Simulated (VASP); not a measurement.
# Ni (I4/mmm) in VASP: single point with PBE

Aim: the single point of Ni with PBE.

All numbers are computed with VASP 6.6.1; they aren't measurements. Logs are shortened: lines on timing, memory, paths and dates and some standing lists are left out, and cuts for length are marked.

## Step 1: The cell of the first run

The structure is tetragonal, space group I4/mmm (No. 139). The conventional cell has a = 2.950 Å, b = 2.950 Å, c = 2.531 Å, α = 90.00°, β = 90.00°, γ = 90.00°. Within 3.2 Å of Ni (site symmetry 4/mmm) lie 14 Ni at 2.44 to 2.95 Å.

## Step 2: Single point, PBE, collinear spin, ferromagnetic start

Input file INCAR:

```
SYSTEM = Ni
ALGO     = Normal         ! electronic algorithm
EDIFF    = 1E-6           ! SCF threshold, eV
ENCUT    = 520            ! plane-wave cutoff, eV
GGA      = PE             ! functional
ISIF     = 2              ! what is computed and relaxed
ISMEAR   = 0              ! smearing method
ISPIN    = 2              ! spin polarisation
LASPH    = .True.         ! aspherical terms in the spheres
LCHARG   = .False.        ! write CHGCAR
LMAXMIX  = 4              ! l up to which the mixer works
LORBIT   = 11             ! projections on sites
LREAL    = .False.        ! projectors in reciprocal space
LWAVE    = .False.        ! write WAVECAR
MAGMOM   = 0.73 0.73      ! initial moments
NBANDS   = 21             ! bands
NELM     = 150            ! most SCF steps
PREC     = Accurate       ! precision mode
SIGMA    = 0.1            ! smearing width, eV
```

Input file KPOINTS:

```
k-points
0
Gamma
  20 20 10
  0 0 0
```

Input file POSCAR:

```
Ni
1.0
    2.0859530684     -1.2654272003      0.0000000000
    2.0859530684      1.2654272003      0.0000000000
    0.0000000000      0.0000000000      4.1717373300
Ni
2
Direct
    0.7500000000      0.2500000000      0.2500000000
    0.2500000000      0.7500000000      0.7500000000
```

Potentials or basis: VASP PAW PBE potentials, release 64 (Ni).

Command:

```console
$ cat potpaw_PBE.64/Ni/POTCAR > POTCAR
$ mpirun -np 1 vasp_std > vasp.out
```

OUTCAR:

```text
SYSTEM = Ni
   EDIFF = 1E-6
   ENCUT = 520
   GGA = PE
   ISIF = 2
   ISMEAR = 0
   ISPIN = 2
   LASPH = .True.
   LORBIT = 11
   LREAL = .False.
   NELM = 150
   PREC = Accurate

 ion  position               nearest neighbor table
   1  0.750  0.250  0.250-   2 2.44   2 2.44   2 2.44   2 2.44   2 2.95   2 2.95   2 2.95   2 2.95

   2  0.250  0.750  0.750-   1 2.44   1 2.44   1 2.44   1 2.44   1 2.95   1 2.95   1 2.95   1 2.95

  LATTYP: Found a base centered orthorhombic cell.
 ALAT       =     2.5308544006
 B/A-ratio  =     1.6484180741
 C/A-ratio  =     1.6483513745

  Lattice vectors:

 A1 = (  -2.0859530684,  -1.2654272003,   0.0000000000)
 A2 = (   2.0859530684,  -1.2654272003,   0.0000000000)
 A3 = (   0.0000000000,   0.0000000000,   4.1717373300)

Analysis of symmetry for initial positions (statically):
=====================================================================
 Subroutine PRICEL returns following result:

  LATTYP: Found a face centered orthorhombic cell.
 ALAT       =     2.5308544006
 B/A-ratio  =     1.6483513745
 C/A-ratio  =     1.6484180741
[... 12 lines left out ...]
 Subroutine GETGRP returns: Found  8 space group operations
 (whereof  4 operations were pure point group operations)
 out of a pool of  8 trial point group operations.

The static configuration has the point symmetry C_2h.
 The point group associated with its full space group is D_2h.

Analysis of symmetry for dynamics (positions and initial velocities):
=====================================================================
 Subroutine PRICEL returns following result:

  LATTYP: Found a face centered orthorhombic cell.
 ALAT       =     2.5308544006
 B/A-ratio  =     1.6483513745
 C/A-ratio  =     1.6484180741
[... 12 lines left out ...]
 Subroutine GETGRP returns: Found  8 space group operations
 (whereof  4 operations were pure point group operations)
 out of a pool of  8 trial point group operations.

The dynamic configuration has the point symmetry C_2h.
 The point group associated with its full space group is D_2h.

Analysis of structural, dynamic, and magnetic symmetry:
=====================================================================
 Subroutine PRICEL returns following result:

  LATTYP: Found a face centered orthorhombic cell.
 ALAT       =     2.5308544006
 B/A-ratio  =     1.6483513745
 C/A-ratio  =     1.6484180741
[... 12 lines left out ...]
 Subroutine GETGRP returns: Found  8 space group operations
 (whereof  4 operations were pure point group operations)
 out of a pool of  8 trial point group operations.

The overall configuration has the point symmetry C_2h.
 The point group associated with its full space group is D_2h.
[... 119 lines left out ...]
  Fermi-wavevector in a.u.,A,eV,Ry     =   1.585338  2.995855 34.195488  2.513297
  Thomas-Fermi vector in A             =   2.684818
   LORBIT       =     11    0 simple, 1 ext, 2 COOP (PROOUT), +10 PAW based schemes
   GGA     = PE    functional components
   LHFCALC =     F    Hartree Fock is set to
   AEXX    =    0.0000 exact exchange contribution
   IVDW    =     0    specifies the selected vdW correction
   LEPSILON=     F    determine dielectric tensor
   LRPA    =     F    only Hartree local field effects (RPA)
 spin polarized calculation
 Gauss-broadening in eV      SIGMA  =   0.10
  energy-cutoff  :      520.00
  volume of cell :       22.02
 maximum number of plane-waves:       616
   NGX =  9   NGY =  9   NGZ = 15

 number of electron      20.0000016 magnetization       1.1928187

 Free energy of the ion-electron system (eV)
  ---------------------------------------------------
  ext. energy  EPLUGINS =         0.00000000
  ---------------------------------------------------
  free energy    TOTEN  =       -10.79532987 eV

  energy without entropy =      -10.78254321  energy(sigma->0) =      -10.78893654

 E-fermi :   9.1226     XC(G=0): -13.1766

 val. band max:        9.1224778119   @ k =   0.5000   0.4000   0.1000
 cond. band min:       9.1227578048   @ k =   0.5000   0.3500   0.5000
 fundamental gap:      0.0002799929
 Fermi energy:         9.1225677123

 spin component 1

 k-point     1 :       0.0000    0.0000    0.0000
  band No.  band energies     occupation
      1       0.2850      1.00000
      2       4.4099      1.00000
      3       6.3258      1.00000
      4       6.5724      1.00000
      5       7.1279      1.00000
      6       7.1328      1.00000
[... 565 lines left out ...]
     20      36.0880      0.00000
     21      37.6396      0.00000

 [... further k-points ...]

 spin component 2

 k-point     1 :       0.0000    0.0000    0.0000
  band No.  band energies     occupation
      1       0.2573      1.00000
      2       4.8248      1.00000
      3       7.0987      1.00000
      4       7.2088      1.00000
      5       7.7983      1.00000
      6       7.8023      1.00000
[... 565 lines left out ...]
     20      36.1765      0.00000
     21      37.5910      0.00000

 [... further k-points ...]

------------------------ aborting loop because EDIFF is reached ----------------------------------------

  FORCE on cell =-STRESS in cart. coord.  units (eV):
  Direction    XX          YY          ZZ          XY          YZ          ZX
  --------------------------------------------------------------------------------------
  -------------------------------------------------------------------------------------
  Total       -0.0323325      0.0124163     -0.0426444      0.0000000      0.0000000      0.0000000
  in kB       -2.3521300      0.9032603     -3.1023022      0.0000000      0.0000000      0.0000000
  external PRESSURE =      -1.5170573 kB  Pullay stress =       0.0000000 kB

 VOLUME and BASIS-vectors are now :
 -----------------------------------------------------------------------------
  energy-cutoff  :      520.00
  volume of cell :       22.02
      direct lattice vectors                 reciprocal lattice vectors
     2.085953068 -1.265427200  0.000000000     0.239698586 -0.395123481  0.000000000
     2.085953068  1.265427200  0.000000000     0.239698586  0.395123481  0.000000000
     0.000000000  0.000000000  4.171737330     0.000000000  0.000000000  0.239708285

 POSITION                                       TOTAL-FORCE (eV/Angst)
 -----------------------------------------------------------------------------------
      2.08595     -0.63271      1.04293         0.000000      0.000000      0.000000
      2.08595      0.63271      3.12880         0.000000     -0.000000     -0.000000
 -----------------------------------------------------------------------------------
    total drift:                               -0.000000     -0.000000     -0.000000

  FREE ENERGIE OF THE ION-ELECTRON SYSTEM (eV)
  ---------------------------------------------------
  free  energy   TOTEN  =       -10.7953298698 eV

  energy  without entropy=      -10.7825432054  energy(sigma->0) =      -10.78893654

 total charge

# of ion       s       p       d       tot
------------------------------------------
    1        0.493   0.483   8.324   9.300
    2        0.493   0.483   8.324   9.300
--------------------------------------------------
tot          0.987   0.966  16.648  18.600

 magnetization (x)

# of ion       s       p       d       tot
------------------------------------------
    1       -0.006  -0.022   0.635   0.607
    2       -0.006  -0.022   0.635   0.607
--------------------------------------------------
tot         -0.012  -0.043   1.270   1.215
```

stdout:

```text
POSCAR found type information on POSCAR Ni
 POSCAR found :  1 types and       2 ions
 scaLAPACK will be used
 LDA part: xc-table for (Slater+PW92), standard interpolation
 POSCAR, INCAR and KPOINTS ok, starting setup
 FFT: planning ... GRIDC
 FFT: planning ... GRID_SOFT
 FFT: planning ... GRID
 WAVECAR not read
 entering main loop
```

Wall time 3 min (1 thread of Intel Xeon 6975P-C (Granite Rapids), shared host); peak memory 0.48 GiB.

What came out:

| Property | Result |
| --- | --- |
| Free energy | -10.7953 eV |
| Pressure | -0.2 GPa |
| Net moment | 1.19 μB per cell |
| Site moments | Ni +0.61 μB |
| Valence electrons inside the program's atomic spheres | Ni 9.30 |

Stress tensor (GPa, compression positive):
```
-0.24  0.00  0.00
 0.00  0.09  0.00
 0.00  0.00 -0.31
```
